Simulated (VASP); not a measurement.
Fe2O3:

```
Fe O
1.0
     2.51900    1.45435    4.59067
    -2.51900    1.45435    4.59067
     0.00000   -2.90869    4.59067
Fe O
4 6
Direct
  0.35530 0.35530 0.35530
  0.14470 0.14470 0.14470
  0.64470 0.64470 0.64470
  0.85530 0.85530 0.85530
  0.55590 0.25000 0.94410
  0.25000 0.94410 0.55590
  0.94410 0.55590 0.25000
  0.44410 0.75000 0.05590
  0.75000 0.05590 0.44410
  0.05590 0.44410 0.75000
```

* Program: VASP 6.6.1
* Task: relaxation of cell and atoms
* Functional: revPBE
* Dispersion: D3(BJ)
* Potentials or basis: VASP PAW PBE potentials, release 64 (Fe, O)
* Cutoff: 600 eV
* k mesh: 7 × 7 × 7
* Occupations: fermi-dirac, width 0.05 eV
* Spin: collinear spin, ferromagnetic start
* Starting moments: [3.0, 3.0, 3.0, 3.0, 0.0, 0.0, 0.0, 0.0, 0.0, 0.0] μB

At the start: pressure -4.4 GPa; volume 10.09 Å³/atom.

Question: How do energy, volume and symmetry change on relaxing?

Answer: Over 15 steps the energy falls by 111.5 meV/atom and the volume is 8.70 Å³/atom (-13.8 %); space group R-3c (No. 167, to 0.1 Å) before and after; moment 4.00 μB per cell.

Step by step:
```tsv
step	energy change (eV)	largest force (eV/Å)	pressure (GPa)	volume (Å³)
1	0.0000	0.8266	-4.43	100.91
2	-0.2666	0.8530	-7.86	96.89
3	-0.9756	0.9574	6.60	85.46
4	-0.9683	0.2744	-9.17	90.59
5	-1.0672	0.2923	-2.43	88.13
6	-1.0684	0.3106	-1.58	87.86
7	-1.0579	0.0105	7.59	84.72
8	-1.0938	0.1757	2.40	86.40
9	-1.0990	0.2584	-1.76	87.54
10	-1.1107	0.0840	0.05	87.01
11	-1.1141	0.0308	-0.27	87.14
12	-1.1145	0.0156	-0.45	87.20
13	-1.1144	0.0254	0.68	86.83
14	-1.1148	0.0203	0.06	87.04
15	-1.1149	0.0070	0.04	87.03
```

Final structure:
```
Fe O
1.0
     2.38314    1.37591    4.42374
    -2.38314    1.37591    4.42374
     0.00000   -2.75181    4.42374
Fe O
4 6
Direct
  0.34561 0.34561 0.34561
  0.15439 0.15439 0.15439
  0.65439 0.65439 0.65439
  0.84561 0.84561 0.84561
  0.56404 0.25000 0.93596
  0.25000 0.93596 0.56404
  0.93596 0.56404 0.25000
  0.43596 0.75000 0.06404
  0.75000 0.06404 0.43596
  0.06404 0.43596 0.75000
```

Caveat: the PAW data sets were made with another functional, which shifts forces and pressure a little; the run started ferromagnetic, and an antiferromagnetic order may lie lower in energy.

Run time: the revPBE+D3(BJ) cell relaxation behind this (10 atoms in its input) took 88 min (wall time) on 4 MPI ranks of virtual AMD Turin. Launch command: `mpirun -np 4 vasp_std > vasp.out`. The host was shared with other jobs, which can slow a run.
